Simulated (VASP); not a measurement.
# CdS (P1) in VASP: single point with r2SCAN

Aim: the single point of CdS with r2SCAN.

Program: VASP 6.6.1. These are calculated values, not measurements. Logs are shortened: lines on timing, memory, paths and dates and some standing lists are left out, and cuts for length are marked.

### 1 The cell of the first run

The typed cell holds 16 atoms: a = 6.774 Å, b = 6.774 Å, c = 6.774 Å, α = 90.00°, β = 90.00°, γ = 90.00°.

### 2 Single point, r2SCAN

POSCAR

```
CdS
1.0
    6.7738172281      0.0000000000      0.0000000000
    0.0000000000      6.7738172281      0.0000000000
    0.0000000000      0.0000000000      6.7738172281
Cd S
8 8
Direct
   -0.0020995547     -0.0019663950     -0.0062345940
    0.0051756637     -0.0035015707      0.5018267966
   -0.0034530013      0.5014878444      0.0027250514
   -0.0005165477      0.4958933622      0.4989244448
    0.4985257036      0.0028292762      0.0030648893
    0.4970823520      0.0025326931      0.5010893984
    0.5000749040      0.5012100099      0.0079885533
    0.5040612826      0.5038305412      0.4950666496
    0.2522000436      0.2497196105      0.2414799433
    0.2473132864      0.2493312032      0.7540953392
    0.2579957417      0.7518739919      0.2529256315
    0.2477842173      0.7381557299      0.7513853458
    0.7577402559      0.2416978411      0.2491893335
    0.7511373320      0.2552200542      0.7475687385
    0.7477295046      0.7448856133      0.2436513925
    0.7421282315      0.7609964701      0.7440971361
```

INCAR.step1

```
ALGO = Normal
EDIFF = 1E-4
ENCUT = 520
GGA = PE
ISMEAR = -1
LASPH = True
LCHARG = False
LREAL = Auto
LWAVE = True
NBANDS = 86
NELM = 100
PREC = Accurate
SIGMA = 0.052
```

INCAR.step2

```
ALGO = Normal
EDIFF = 1E-6
ENCUT = 520
ISIF = 2
ISMEAR = -1
ISTART = 1
LASPH = True
LCHARG = True
LELF = True
LMIXTAU = True
LREAL = Auto
LVHAR = True
LWAVE = False
METAGGA = R2SCAN
NBANDS = 86
NELM = 100
PREC = Accurate
SIGMA = 0.052
```

KPOINTS

```
k-points
0
Gamma
  2 2 2
```

Potentials or basis: VASP PAW PBE potentials, release 64 (Cd, S).

Started as:

```sh
$ cat potpaw_PBE.64/Cd/POTCAR potpaw_PBE.64/S/POTCAR > POTCAR
$ cp INCAR.step1 INCAR
$ mpirun -np 1 vasp_std > vasp.out
$ cp INCAR.step2 INCAR
$ mpirun -np 1 vasp_std > vasp.out
```

OUTCAR:

```text
EDIFF = 1E-6
   ENCUT = 520
   ISIF = 2
   ISMEAR = -1
   ISTART = 1
   LASPH = True
   LREAL = Auto
   METAGGA = R2SCAN
   NELM = 100
   PREC = Accurate

 ion  position               nearest neighbor table
   1  0.998  0.998  0.994-  13 2.89  10 2.90  16 2.91  14 2.93  12 2.94  15 2.95   9 2.95  11 2.99
                             2 3.33   3 3.36   5 3.38   5 3.39   3 3.41   2 3.44
   2  0.005  0.996  0.502-  16 2.90  13 2.91  11 2.92  10 2.92  12 2.94  14 2.97   9 2.98  15 3.00
                             6 3.33   1 3.33   4 3.38   4 3.39   1 3.44   6 3.44
   3  0.997  0.501  0.003-  15 2.87  12 2.89  13 2.92   9 2.92  14 2.92  10 2.94  11 2.98  16 3.02
                             4 3.36   7 3.36   1 3.36   1 3.41   7 3.41   4 3.41
   4  0.999  0.496  0.499-  14 2.89  12 2.91  13 2.92  10 2.93  15 2.96   9 2.96  11 2.97  16 3.00
                             8 3.36   3 3.36   2 3.38   2 3.39   3 3.41   8 3.42
   5  0.499  0.003  0.003-   9 2.86  11 2.90  13 2.91  16 2.91  10 2.92  15 2.93  14 2.97  12 3.00
                             6 3.37   7 3.38   1 3.38   1 3.39   7 3.40   6 3.40
   6  0.497  0.003  0.501-  16 2.85  11 2.89  10 2.93   9 2.94  13 2.94  14 2.95  12 2.99  15 2.99
                             2 3.33   5 3.37   8 3.38   8 3.40   5 3.40   2 3.44
   7  0.500  0.501  0.008-  15 2.84   9 2.87  11 2.89  12 2.92  14 2.96  10 2.97  13 2.97  16 3.00
                             8 3.30   3 3.36   5 3.38   5 3.40   3 3.41   8 3.47
   8  0.504  0.504  0.495-  15 2.88  11 2.88  16 2.91  12 2.92  14 2.93   9 2.97  13 2.98  10 3.01
                             7 3.30   4 3.36   6 3.38   6 3.40   4 3.42   7 3.47
   9  0.252  0.250  0.241-   5 2.86   7 2.87   3 2.92   6 2.94   1 2.95   4 2.96   8 2.97   2 2.98

  10  0.247  0.249  0.754-   1 2.90   5 2.92   2 2.92   6 2.93   4 2.93   3 2.94   7 2.97   8 3.01

  11  0.258  0.752  0.253-   8 2.88   7 2.89   6 2.89   5 2.90   2 2.92   4 2.97   3 2.98   1 2.99

  12  0.248  0.738  0.751-   3 2.89   4 2.91   7 2.92   8 2.92   2 2.94   1 2.94   6 2.99   5 3.00

  13  0.758  0.242  0.249-   1 2.89   5 2.91   2 2.91   3 2.92   4 2.92   6 2.94   7 2.97   8 2.98

  14  0.751  0.255  0.748-   4 2.89   3 2.92   8 2.93   1 2.93   6 2.95   7 2.96   2 2.97   5 2.97

  15  0.748  0.745  0.244-   7 2.84   3 2.87   8 2.88   5 2.93   1 2.95   4 2.96   6 2.99   2 3.00

  16  0.742  0.761  0.744-   6 2.85   2 2.90   1 2.91   8 2.91   5 2.91   7 3.00   4 3.00   3 3.02

  LATTYP: Found a simple cubic cell.
 ALAT       =     6.7738172281

  Lattice vectors:

 A1 = (   6.7738172281,   0.0000000000,   0.0000000000)
 A2 = (   0.0000000000,   6.7738172281,   0.0000000000)
 A3 = (   0.0000000000,   0.0000000000,   6.7738172281)

Analysis of symmetry for initial positions (statically):
=====================================================================
 Subroutine PRICEL returns:
 Original cell was already a primitive cell.

 Routine SETGRP: Setting up the symmetry group for a
 simple cubic supercell.

 Subroutine GETGRP returns: Found  1 space group operations
 (whereof  1 operations were pure point group operations)
 out of a pool of 48 trial point group operations.

The static configuration has the point symmetry C_1 .

Analysis of symmetry for dynamics (positions and initial velocities):
=====================================================================
 Subroutine PRICEL returns:
 Original cell was already a primitive cell.

 Routine SETGRP: Setting up the symmetry group for a
 simple cubic supercell.

 Subroutine GETGRP returns: Found  1 space group operations
 (whereof  1 operations were pure point group operations)
 out of a pool of 48 trial point group operations.

The dynamic configuration has the point symmetry C_1 .

 Subroutine INISYM returns: Found  1 space group operations
 (whereof  1 operations are pure point group operations),
 and found     1 'primitive' translations

----------------------------------------------------------------------------------------

                                     Primitive cell

  volume of cell :     310.8139

  direct lattice vectors                    reciprocal lattice vectors
     6.773817228  0.000000000  0.000000000     0.147627249  0.000000000  0.000000000
     0.000000000  6.773817228  0.000000000     0.000000000  0.147627249  0.000000000
     0.000000000  0.000000000  6.773817228     0.000000000  0.000000000  0.147627249

  length of vectors
     6.773817228  6.773817228  6.773817228     0.147627249  0.147627249  0.147627249

  position of ions in fractional coordinates (direct lattice)
     0.997900445  0.998033605  0.993765406
     0.005175664  0.996498429  0.501826797
     0.996546999  0.501487844  0.002725051
     0.999483452  0.495893362  0.498924445
     0.498525704  0.002829276  0.003064889
     0.497082352  0.002532693  0.501089398
[... 8 lines left out ...]
     0.747729505  0.744885613  0.243651392
     0.742128231  0.760996470  0.744097136

  ion indices of the primitive-cell ions
   primitive index   ion index
                 1           1
                 2           2
                 3           3
                 4           4
                 5           5
                 6           6
[... 8 lines left out ...]
                15          15
                16          16

----------------------------------------------------------------------------------------

 KPOINTS: k-points

Automatic generation of k-mesh.
 Grid dimensions read from file:
 generate k-points for:    2    2    2

 Generating k-lattice:

  Cartesian coordinates                     Fractional coordinates (reciprocal lattice)
     0.073813624  0.000000000  0.000000000     0.500000000  0.000000000  0.000000000
     0.000000000  0.073813624  0.000000000     0.000000000  0.500000000  0.000000000
     0.000000000  0.000000000  0.073813624     0.000000000  0.000000000  0.500000000

  Length of vectors
     0.073813624  0.073813624  0.073813624

  Shift w.r.t. Gamma in fractional coordinates (k-lattice)
     0.000000000  0.000000000  0.000000000

 Subroutine IBZKPT returns following result:
 ===========================================

 Found      8 irreducible k-points:

 Following reciprocal coordinates:
            Coordinates               Weight
  0.000000  0.000000  0.000000      1.000000
  0.500000  0.000000  0.000000      1.000000
  0.000000  0.500000  0.000000      1.000000
  0.000000  0.000000  0.500000      1.000000
  0.500000  0.500000  0.000000      1.000000
  0.000000  0.500000  0.500000      1.000000
  0.500000  0.000000  0.500000      1.000000
  0.500000  0.500000  0.500000      1.000000
   k-points           NKPTS =      8   k-points in BZ     NKDIM =      8   number of bands    NBANDS=     86
   number of dos      NEDOS =    301   number of ions     NIONS =     16
   total plane-waves  NPLWV = 125000
   dimension x,y,z NGX =    50 NGY =   50 NGZ =   50
   dimension x,y,z NGXF=   100 NGYF=  100 NGZF=  100
   ions per type =               8   8
   NGX,Y,Z   is equivalent  to a cutoff of  12.27, 12.27, 12.27 a.u.
   NGXF,Y,Z  is equivalent  to a cutoff of  24.54, 24.54, 24.54 a.u.
 SYSTEM =  unknown system
   PREC   = accura    normal or accurate (medium, high low for compatibility)
   ISTART =      1    job   : 0-new  1-cont  2-samecut
   ICHARG =      0    charge: 1-file 2-atom 10-const
   ISPIN  =      1    spin polarized calculation?
   LNONCOLLINEAR =      F non collinear calculations
   LSORBIT =      F    spin-orbit coupling
   LASPH  =      T    aspherical Exc in radial PAW
   ENCUT  =  520.0 eV  38.22 Ry    6.18 a.u.  12.59 12.59 12.59*2*pi/ulx,y,z
   NELM   =    100;   NELMIN=  2; NELMDL=  0     # of ELM steps
   EDIFF  = 0.1E-05   stopping-criterion for ELM
   LREAL  =      T    real-space projection
   EDIFFG = 0.1E-04   stopping-criterion for IOM
   NSW    =      0    number of steps for IOM
   IBRION =     -1    ionic relax: 0-MD 1-quasi-New 2-CG
   NFREE  =      0    steps in history (QN), initial steepest desc. (CG)
   ISIF   =      2    stress and relaxation
   ISYM   =      2    0-nonsym 1-usesym 2-fastsym
   POTIM  = 0.5000    time-step for ionic-motion
   TEBEG  =    0.0;   TEEND  =   0.0 temperature during run
   PSTRESS=    0.0 pullay stress
   NELECT =     144.0000    total number of electrons
   NUPDOWN=      -1.0000    fix difference up-down
   EMIN   =  10.00;   EMAX   =-10.00  energy-range for DOS
   EFERMI =   0.00;   METHOD = LEGACY
   ISMEAR =    -1;   SIGMA  =   0.05  broadening in eV -4-tet -1-fermi 0-gaus
   EFERMI_NEDOS =   21; number of points for ismear=-14 and -15
   IALGO  =     38    algorithm
   IMIX   =      4    mixing-type and parameters
     AMIX     =   0.40;   BMIX     =  1.00
     AMIX_MAG =   1.60;   BMIX_MAG =  1.00
  volume/ion in A,a.u.               =      19.43       131.09
  Fermi-wavevector in a.u.,A,eV,Ry     =   1.266763  2.393836 21.833128  1.604690
  Thomas-Fermi vector in A             =   2.399947
   LORBIT       =      0    0 simple, 1 ext, 2 COOP (PROOUT), +10 PAW based schemes
   METAGGA = R2SCAN    functional components
   LHFCALC =     F    Hartree Fock is set to
   AEXX    =    0.0000 exact exchange contribution
   IVDW    =     0    specifies the selected vdW correction
   LEPSILON=     F    determine dielectric tensor
   LRPA    =     F    only Hartree local field effects (RPA)
 non-spin polarized calculation
  energy-cutoff  :      520.00
  volume of cell :      310.81
 maximum number of plane-waves:      8410
   NGX = 25   NGY = 25   NGZ = 25

 number of electron     144.0000002 magnetization

 Free energy of the ion-electron system (eV)
  ---------------------------------------------------
  ext. energy  EPLUGINS =         0.00000000
  ---------------------------------------------------
  free energy    TOTEN  =      -226.97041282 eV

  energy without entropy =     -226.84975858  energy(sigma->0) =     -226.91008570

 E-fermi :   3.9169     XC(G=0): -11.3323

 val. band max:        3.8902493093   @ k =   0.0000   0.0000   0.0000
 cond. band min:       3.9521615753   @ k =   0.0000   0.0000   0.0000
 fundamental gap:      0.0619122660
 Fermi energy:         3.9169321674

 k-point     1 :       0.0000    0.0000    0.0000
  band No.  band energies     occupation
      1     -10.1559      2.00000
      2      -9.0627      2.00000
      3      -9.0569      2.00000
      4      -9.0530      2.00000
      5      -8.6819      2.00000
      6      -8.6784      2.00000
[... 76 lines left out ...]
     83       7.8462      0.00000
     84       8.8483      0.00000

 k-point     2 :       0.5000    0.0000    0.0000
  band No.  band energies     occupation
      1      -9.6940      2.00000
      2      -9.6700      2.00000
      3      -8.8840      2.00000
      4      -8.8708      2.00000
      5      -8.8672      2.00000
      6      -8.8574      2.00000
[... 511 lines left out ...]
     83       8.1981      0.00000
     84       8.2318      0.00000

 k-point     8 :       0.5000    0.5000    0.5000
  band No.  band energies     occupation
      1      -9.0644      2.00000
      2      -9.0321      2.00000
      3      -8.9977      2.00000
      4      -8.9674      2.00000
      5      -8.9554      2.00000
      6      -8.9502      2.00000
[... 76 lines left out ...]
     83      10.1238      0.00000
     84      10.1502      0.00000
 [bands above 84 left out]

------------------------ aborting loop because EDIFF is reached ----------------------------------------

  FORCE on cell =-STRESS in cart. coord.  units (eV):
  Direction    XX          YY          ZZ          XY          YZ          ZX
  --------------------------------------------------------------------------------------
  -------------------------------------------------------------------------------------
  Total        1.1162189      2.5875732      1.0960071      0.0063615     -0.0121977     -0.0268780
  in kB        5.7538632     13.3383714      5.6496759      0.0327922     -0.0628767     -0.1385502
  external PRESSURE =       8.2473035 kB  Pullay stress =       0.0000000 kB

 VOLUME and BASIS-vectors are now :
 -----------------------------------------------------------------------------
  energy-cutoff  :      520.00
  volume of cell :      310.81
      direct lattice vectors                 reciprocal lattice vectors
     6.773817228  0.000000000  0.000000000     0.147627249  0.000000000  0.000000000
     0.000000000  6.773817228  0.000000000     0.000000000  0.147627249  0.000000000
     0.000000000  0.000000000  6.773817228     0.000000000  0.000000000  0.147627249

 POSITION                                       TOTAL-FORCE (eV/Angst)
 -----------------------------------------------------------------------------------
      6.75960      6.76050      6.73159         0.005361      0.065073      0.027558
      0.03506      6.75010      3.39928        -0.064218      0.011324     -0.030489
      6.75043      3.39699      0.01846         0.010502     -0.021369     -0.047804
      6.77032      3.35909      3.37962         0.027441     -0.011880      0.064101
      3.37692      0.01916      0.02076         0.000585     -0.006258     -0.042047
      3.36714      0.01716      3.39429         0.052354      0.042520      0.051134
[... 8 lines left out ...]
      5.06498      5.04572      1.65045         0.343650     -0.982831     -0.512454
      5.02704      5.15485      5.04038        -0.300587      0.945695     -0.452877
 -----------------------------------------------------------------------------------
    total drift:                               -0.003234      0.002676      0.004440

  FREE ENERGIE OF THE ION-ELECTRON SYSTEM (eV)
  ---------------------------------------------------
  free  energy   TOTEN  =      -226.9704128222 eV

  energy  without entropy=     -226.8497585775  energy(sigma->0) =     -226.91008570
```

Run time: 12 min. Hardware: 1 thread of AMD EPYC 9R14 (Zen 4), shared host; peak memory 0.4 GiB.

What came out:

- Free energy: -226.9704 eV
- Pressure: 0.8 GPa
- Largest force: 1.160 eV/Å
- Band gap on the k mesh: 0.01 eV

Forces on the atoms (eV/Å):
```
Cd   0.005  0.065  0.028
Cd  -0.064  0.011 -0.030
Cd   0.011 -0.021 -0.048
Cd   0.027 -0.012  0.064
Cd   0.001 -0.006 -0.042
Cd   0.052  0.043  0.051
Cd  -0.007 -0.033 -0.130
Cd  -0.022 -0.045  0.115
S    0.427  0.709 -0.126
S   -0.098 -0.957 -0.395
S    0.039  0.786  0.644
S   -0.569 -0.733  0.454
S    0.373 -0.804  0.283
S   -0.217  1.034  0.098
S    0.344 -0.983 -0.512
S   -0.301  0.946 -0.453
```

Stress tensor (GPa, compression positive):
```
 0.58  0.00 -0.01
 0.00  1.33 -0.01
-0.01 -0.01  0.56
```

Caveat: the k points lie up to 0.46 Å⁻¹ apart; the smearing spreads over this small gap; the structure was generated, so it needn't be the stable form of CdS; semilocal functionals underestimate gaps, and a narrow one can read as zero; the PAW data sets were made with another functional, which shifts forces and pressure a little.

The gap in the log of VASP goes by the Fermi energy; the results here count the filled bands.